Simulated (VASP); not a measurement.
Here is a VASP 6.6.1 calculation.

INCAR

```
  PREC = Accurate
  ENCUT = 520
  EDIFF = 1E-6
  ISMEAR = -1
  SIGMA = 0.08
  LREAL = False
  LASPH = True
  NELM = 80
  ALGO = Normal
  ISIF = 2
  LWAVE = False
  LCHARG = True
  GGA = PE
  LELF = True
  LVHAR = True
  NBANDS = 12
```

The input KPOINTS:

```
regular mesh
0
Gamma
  12 12 12
```

Contents of POSCAR:

```
Au
1.0
    2.8017749104      0.0000000000      0.0000000000
    0.0000000000      2.8017749104      0.0000000000
    0.0000000000      0.0000000000      2.8017749104
Au
1
Direct
    0.0000000000      0.0000000000      0.0000000000
```

Potentials or basis: VASP PAW PBE potentials, release 64 (Au).

Run with:

```bash
$ cat potpaw_PBE.64/Au/POTCAR > POTCAR
$ mpirun -np 1 vasp_std > vasp.out
```

**Question.** What does it give for the pressure?

**Answer.** -5.3 GPa.

The PBE single point behind this took 17 s on one MPI rank of Intel Xeon 8259CL. The host was shared with other jobs, which can slow a run.
